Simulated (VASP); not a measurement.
# HfO2 (R-3m) in VASP: further runs

The runs below take HfO2 through single point, with PBE.

Everything below comes from runs of VASP 6.6.1. Logs are shortened: lines on timing, memory, paths and dates and some standing lists are left out, and cuts for length are marked.

### 1 The cell of the first run

It takes space group R-3m (No. 166, trigonal). Conventional cell: a = 3.505 Å, b = 3.505 Å, c = 8.982 Å, α = 90.00°, β = 90.00°, γ = 120.00°. Hf (site symmetry -3m) has 8 O at 2.16 to 2.23 Å within 2.9 Å. Within 2.9 Å of O (site symmetry 3m) lie 4 Hf at 2.16 to 2.23 Å and 6 O at 2.50 to 2.54 Å.

### 2 Single point, PBE (epitaxial 111 strain -2.0%)

The input, INCAR:

```
ALGO     = Normal         # electronic algorithm
EDIFF    = 1E-7           # SCF threshold, eV
ENCUT    = 520            # plane-wave cutoff, eV
GGA      = PE             # functional
ISIF     = 2              # what is computed and relaxed
ISMEAR   = 0              # smearing method
LASPH    = T              # aspherical terms in the spheres
LCHARG   = F              # write CHGCAR
LREAL    = F              # projectors in reciprocal space
LWAVE    = F              # write WAVECAR
NBANDS   = 18             # bands
NELM     = 100            # most SCF steps
PREC     = Accurate       # precision mode
SIGMA    = 0.01           # smearing width, eV
```

The input, KPOINTS:

```
k-points
0
Gamma
  6 6 6
```

The input, POSCAR:

```
HfO2
1.0
    0.0762758250      2.5548744979      2.5548744979
    2.5548744979      0.0762758250      2.5548744979
    2.5548744979      2.5548744979      0.0762758250
Hf O
1 2
Direct
    0.0000000000      0.0000000000      0.0000000000
    0.2480547567      0.2480547567      0.2480547567
    0.7519452433      0.7519452433      0.7519452433
```

Potentials or basis: VASP PAW PBE potentials, release 64 (Hf_pv, O).

Started as:

```
$ cat potpaw_PBE.64/Hf_pv/POTCAR potpaw_PBE.64/O/POTCAR > POTCAR
$ mpirun -np 1 vasp_std > vasp.out
```

OUTCAR:

```text
EDIFF = 1E-7
   ENCUT = 520
   GGA = PE
   ISIF = 2
   ISMEAR = 0
   LASPH = T
   LREAL = F
   NELM = 100
   PREC = Accurate

 ion  position               nearest neighbor table
   1  0.000  0.000  0.000-   3 2.16   3 2.16   2 2.16   2 2.16   3 2.16   2 2.16   3 2.23   2 2.23

   2  0.248  0.248  0.248-   1 2.16   1 2.16   1 2.16   1 2.23
   3  0.752  0.752  0.752-   1 2.16   1 2.16   1 2.16   1 2.23

  LATTYP: Found a trigonal (rhomboedric) cell.
 ALAT       =     3.6139431929
 COS(alpha) =     0.5296189878

  Lattice vectors:

 A1 = (   0.0762758250,   2.5548744979,   2.5548744979)
 A2 = (   2.5548744979,   0.0762758250,   2.5548744979)
 A3 = (   2.5548744979,   2.5548744979,   0.0762758250)

Analysis of symmetry for initial positions (statically):
=====================================================================
 Subroutine PRICEL returns:
 Original cell was already a primitive cell.

 Routine SETGRP: Setting up the symmetry group for a
 trigonal (rhombohedral) supercell.

 Subroutine GETGRP returns: Found 12 space group operations
 (whereof 12 operations were pure point group operations)
 out of a pool of 12 trial point group operations.

The static configuration has the point symmetry D_3d.

Analysis of symmetry for dynamics (positions and initial velocities):
=====================================================================
 Subroutine PRICEL returns:
 Original cell was already a primitive cell.

 Routine SETGRP: Setting up the symmetry group for a
 trigonal (rhombohedral) supercell.

 Subroutine GETGRP returns: Found 12 space group operations
 (whereof 12 operations were pure point group operations)
 out of a pool of 12 trial point group operations.

The dynamic configuration has the point symmetry D_3d.

 Subroutine INISYM returns: Found 12 space group operations
 (whereof 12 operations are pure point group operations),
 and found     1 'primitive' translations

----------------------------------------------------------------------------------------

                                     Primitive cell

  volume of cell :      31.8601

  direct lattice vectors                    reciprocal lattice vectors
     0.076275825  2.554874498  2.554874498    -0.204693879  0.198759899  0.198759899
     2.554874498  0.076275825  2.554874498     0.198759899 -0.204693879  0.198759899
     2.554874498  2.554874498  0.076275825     0.198759899  0.198759899 -0.204693879

  length of vectors
     3.613943193  3.613943193  3.613943193     0.347721986  0.347721986  0.347721986

  position of ions in fractional coordinates (direct lattice)
     0.000000000  0.000000000  0.000000000
     0.248054757  0.248054757  0.248054757
     0.751945243  0.751945243  0.751945243

  ion indices of the primitive-cell ions
   primitive index   ion index
                 1           1
                 2           2
                 3           3

----------------------------------------------------------------------------------------

 KPOINTS: k-points

Automatic generation of k-mesh.
 Grid dimensions read from file:
 generate k-points for:    6    6    6

 Generating k-lattice:

  Cartesian coordinates                     Fractional coordinates (reciprocal lattice)
    -0.034115647  0.033126650  0.033126650     0.166666667 -0.000000000 -0.000000000
     0.033126650 -0.034115647  0.033126650    -0.000000000  0.166666667 -0.000000000
     0.033126650  0.033126650 -0.034115647    -0.000000000 -0.000000000  0.166666667

  Length of vectors
     0.057953664  0.057953664  0.057953664

  Shift w.r.t. Gamma in fractional coordinates (k-lattice)
     0.000000000  0.000000000  0.000000000

 Subroutine IBZKPT returns following result:
 ===========================================

 Found     32 irreducible k-points:

 Following reciprocal coordinates:
            Coordinates               Weight
  0.000000  0.000000  0.000000      1.000000
  0.166667  0.000000 -0.000000      6.000000
  0.333333  0.000000 -0.000000      6.000000
  0.500000  0.000000  0.000000      3.000000
  0.166667  0.166667 -0.000000      6.000000
  0.333333  0.166667 -0.000000     12.000000
[... 16 lines left out ...]
  0.500000  0.500000  0.166667      6.000000
 -0.333333  0.500000  0.166667     12.000000
 [... further k-points ...]
   k-points           NKPTS =     32   k-points in BZ     NKDIM =     32   number of bands    NBANDS=     18
   number of dos      NEDOS =    301   number of ions     NIONS =      3
   total plane-waves  NPLWV =  21952
   dimension x,y,z NGX =    28 NGY =   28 NGZ =   28
   dimension x,y,z NGXF=    56 NGYF=   56 NGZF=   56
   ions per type =               1   2
   NGX,Y,Z   is equivalent  to a cutoff of  12.88, 12.88, 12.88 a.u.
   NGXF,Y,Z  is equivalent  to a cutoff of  25.76, 25.76, 25.76 a.u.
 SYSTEM =  unknown system
   PREC   = accura    normal or accurate (medium, high low for compatibility)
   ISTART =      0    job   : 0-new  1-cont  2-samecut
   ICHARG =      2    charge: 1-file 2-atom 10-const
   ISPIN  =      1    spin polarized calculation?
   LNONCOLLINEAR =      F non collinear calculations
   LSORBIT =      F    spin-orbit coupling
   LASPH  =      T    aspherical Exc in radial PAW
   ENCUT  =  520.0 eV  38.22 Ry    6.18 a.u.   6.72  6.72  6.72*2*pi/ulx,y,z
   NELM   =    100;   NELMIN=  2; NELMDL= -5     # of ELM steps
   EDIFF  = 0.1E-06   stopping-criterion for ELM
   LREAL  =      F    real-space projection
   EDIFFG = 0.1E-05   stopping-criterion for IOM
   NSW    =      0    number of steps for IOM
   IBRION =     -1    ionic relax: 0-MD 1-quasi-New 2-CG
   NFREE  =      0    steps in history (QN), initial steepest desc. (CG)
   ISIF   =      2    stress and relaxation
   ISYM   =      2    0-nonsym 1-usesym 2-fastsym
   POTIM  = 0.5000    time-step for ionic-motion
   TEBEG  =    0.0;   TEEND  =   0.0 temperature during run
   PSTRESS=    0.0 pullay stress
   NELECT =      22.0000    total number of electrons
   NUPDOWN=      -1.0000    fix difference up-down
   EMIN   =  10.00;   EMAX   =-10.00  energy-range for DOS
   EFERMI =   0.00;   METHOD = LEGACY
   ISMEAR =     0;   SIGMA  =   0.01  broadening in eV -4-tet -1-fermi 0-gaus
   EFERMI_NEDOS =   21; number of points for ismear=-14 and -15
   IALGO  =     38    algorithm
   IMIX   =      4    mixing-type and parameters
     AMIX     =   0.40;   BMIX     =  1.00
     AMIX_MAG =   1.60;   BMIX_MAG =  1.00
  volume/ion in A,a.u.               =      10.62        71.67
  Fermi-wavevector in a.u.,A,eV,Ry     =   1.446994  2.734422 28.487763  2.093792
  Thomas-Fermi vector in A             =   2.564999
   LORBIT       =      0    0 simple, 1 ext, 2 COOP (PROOUT), +10 PAW based schemes
   GGA     = PE    functional components
   LHFCALC =     F    Hartree Fock is set to
   AEXX    =    0.0000 exact exchange contribution
   IVDW    =     0    specifies the selected vdW correction
   LEPSILON=     F    determine dielectric tensor
   LRPA    =     F    only Hartree local field effects (RPA)
 non-spin polarized calculation
 Gauss-broadening in eV      SIGMA  =   0.01
  energy-cutoff  :      520.00
  volume of cell :       31.86
 maximum number of plane-waves:       890
   NGX = 13   NGY = 13   NGZ = 13

 number of electron      22.0000001 magnetization

 Free energy of the ion-electron system (eV)
  ---------------------------------------------------
  ext. energy  EPLUGINS =         0.00000000
  ---------------------------------------------------
  free energy    TOTEN  =       -30.21280991 eV

  energy without entropy =      -30.21280991  energy(sigma->0) =      -30.21280991

 E-fermi :   4.5944     XC(G=0): -11.9597

 val. band max:        4.4627385498   @ k =   0.5000   0.5000   0.0000
 cond. band min:       8.3359709839   @ k =   0.5000   0.5000   0.0000
 fundamental gap:      3.8732324341
 Fermi energy:         4.5943875282

 k-point     1 :       0.0000    0.0000    0.0000
  band No.  band energies     occupation
      1     -25.1276      2.00000
      2     -25.1053      2.00000
      3     -25.1053      2.00000
      4     -14.4041      2.00000
      5     -11.2563      2.00000
      6      -1.1170      2.00000
[... 10 lines left out ...]
     17      15.2537      0.00000
     18      18.0373      0.00000

 k-point     2 :       0.1667    0.0000   -0.0000
  band No.  band energies     occupation
      1     -25.2407      2.00000
      2     -25.1377      2.00000
      3     -25.1221      2.00000
      4     -14.0174      2.00000
      5     -11.5623      2.00000
      6      -0.8188      2.00000
[... 10 lines left out ...]
     17      14.8552      0.00000
     18      18.0436      0.00000

 k-point     3 :       0.3333    0.0000   -0.0000
  band No.  band energies     occupation
      1     -25.4909      2.00000
      2     -25.1611      2.00000
      3     -25.1555      2.00000
      4     -13.3332      2.00000
      5     -11.9473      2.00000
      6      -0.2307      2.00000
[... 10 lines left out ...]
     17      14.4189      0.00000
     18      17.0625      0.00000

 k-point     4 :       0.5000    0.0000    0.0000
  band No.  band energies     occupation
      1     -25.6086      2.00000
      2     -25.1726      2.00000
      3     -25.1721      2.00000
      4     -13.1553      2.00000
      5     -11.9096      2.00000
      6       0.0240      2.00000
[... 375 lines left out ...]
      4     -12.6646      2.00000
      5     -12.3236      2.00000
      6      -0.6422      2.00000
[... 10 lines left out ...]
     17      15.7156      0.00000
     18      18.0155      0.00000

 k-point    23 :       0.5000    0.5000    0.1667
  band No.  band energies     occupation
      1     -25.5444      2.00000
      2     -25.3018      2.00000
      3     -25.2154      2.00000
      4     -12.4943      2.00000
      5     -12.3370      2.00000
      6      -1.5251      2.00000
[... 10 lines left out ...]
     17      16.4080      0.00000
     18      18.0671      0.00000

 k-point    24 :      -0.3333    0.5000    0.1667
  band No.  band energies     occupation
      1     -25.5379      2.00000
      2     -25.3414      2.00000
      3     -25.2495      2.00000
      4     -12.4971      2.00000
      5     -12.2171      2.00000
      6      -1.5169      2.00000
[... 10 lines left out ...]
     17      17.7613      0.00000
     18      18.0693      0.00000

 [... further k-points ...]
[... 5 lines left out ...]
  --------------------------------------------------------------------------------------
  -------------------------------------------------------------------------------------
  Total        1.3041802      1.3041802      1.3041802     -0.4316561     -0.4316561     -0.4316561
  in kB       65.5844942     65.5844942     65.5844942    -21.7070842    -21.7070842    -21.7070842
  external PRESSURE =      65.5844942 kB  Pullay stress =       0.0000000 kB

 VOLUME and BASIS-vectors are now :
 -----------------------------------------------------------------------------
  energy-cutoff  :      520.00
  volume of cell :       31.86
      direct lattice vectors                 reciprocal lattice vectors
     0.076275825  2.554874498  2.554874498    -0.204693879  0.198759899  0.198759899
     2.554874498  0.076275825  2.554874498     0.198759899 -0.204693879  0.198759899
     2.554874498  2.554874498  0.076275825     0.198759899  0.198759899 -0.204693879

 POSITION                                       TOTAL-FORCE (eV/Angst)
 -----------------------------------------------------------------------------------
      0.00000      0.00000      0.00000         0.000000      0.000000     -0.000000
      1.28642      1.28642      1.28642        -0.005946     -0.005946     -0.005946
      3.89961      3.89961      3.89961         0.005946      0.005946      0.005946
 -----------------------------------------------------------------------------------
    total drift:                               -0.000000      0.000000      0.000000

  FREE ENERGIE OF THE ION-ELECTRON SYSTEM (eV)
  ---------------------------------------------------
  free  energy   TOTEN  =       -30.2128099130 eV

  energy  without entropy=      -30.2128099130  energy(sigma->0) =      -30.21280991
```

It took 9.8 s on 1 thread of Intel Xeon 6975P-C (Granite Rapids), shared host; peak memory 0.16 GiB.

Results:

| Item | Value |
| --- | --- |
| Free energy | -30.2128 eV |
| Pressure | 6.6 GPa |
| Largest force | 0.010 eV/Å |
| Band gap on the k mesh | 3.87 eV |

Forces in eV/Å, atoms in the order of the input:
```
Hf   0.000  0.000  0.000
O   -0.006 -0.006 -0.006
O    0.006  0.006  0.006
```

Stress tensor (GPa, compression positive):
```
 6.56 -2.17 -2.17
-2.17  6.56 -2.17
-2.17 -2.17  6.56
```

Levels at points of the mesh, in eV from the valence-band top:
```tsv
k point	band 7	band 8	band 9	band 10	band 11	band 12	band 13	band 14	band 15	band 16
(0.00, 0.00, 0.00)	-5.42	-5.42	-0.65	-0.65	-0.54	3.95	3.95	6.02	10.49	10.79
(0.50, 0.00, 0.00)	-4.41	-3.12	-2.78	-1.95	-1.72	4.57	4.92	7.36	9.19	9.37
(0.50, 0.50, 0.00)	-3.60	-3.40	-1.72	-1.41	0.00	3.87	5.65	6.74	8.27	8.59
(0.50, 0.50, 0.50)	-4.39	-2.99	-2.80	-1.86	-1.86	4.62	4.62	6.72	9.11	9.71
```

Caveat: the cell differs from its parent crystal (epitaxial 111 strain -2.0%); the cell stands under pressure; spin-orbit coupling is left out, which moves the levels of the heavy elements. A k mesh can miss the band edges.

[end of part 1 of 3]
